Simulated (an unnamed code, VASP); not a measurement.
# Two plane-wave programs on SrCl2

```xyz
3
Lattice="0.0000 3.4278 3.5341 3.4278 0.0000 3.5341 3.4278 3.4278 0.0000" Properties=species:S:1:pos:R:3 pbc="T T T"
Sr    0.0000    0.0000    0.0000
Cl    1.7139    1.7139    1.7671
Cl    5.1416    5.1416    5.3012
```

Change from the starting cell: epitaxial_xy strain -2.0%.

Alike in both runs: task single point; functional HSE06; k mesh 4 × 4 × 4; no spin polarisation.

```csv
,VASP,unnamed code
version,VASP 6.6.1,unnamed code
potentials or method,"VASP PAW PBE potentials, release 64 (Sr_sv, Cl)","plane waves, PAW"
plane-wave cutoff (eV),520,420
occupations,"gaussian, width 0.01 eV",fixed
valence electrons in the cell,24,24
```

The unnamed code gave:

* gap on the k mesh at the Fermi level (eV): 6.60
* pressure (GPa): 1.4
* traceless stress, the component that is largest in VASP (GPa): -1.12

**Question.** Which values does VASP return?

**Answer.** gap on the k mesh at the Fermi level (eV): 6.60; pressure (GPa): 1.4; traceless stress, the component that is largest in VASP (GPa): -1.11.

The unnamed code's warnings: stress exchange threshold loose, stress scf threshold loose.

Time and hardware:

|  | VASP | unnamed code |
| --- | --- | --- |
| wall time | not given | 16 s |
| run on | 1 core | 4 threads |
| processor | AMD EPYC 7R13 (Zen 3) | Arm Neoverse V2 |
| launch command | `mpirun -np 1 vasp_std > vasp.out` | `dft run input.yaml --threads 4 --pin off --max-ram 4608MiB --backend cpu --events-out ev --progress --plain --runs-dir out` |

Each run was timed once on a shared host, so it is rough. A time includes anything else that the run computed. The unnamed code was a development build.
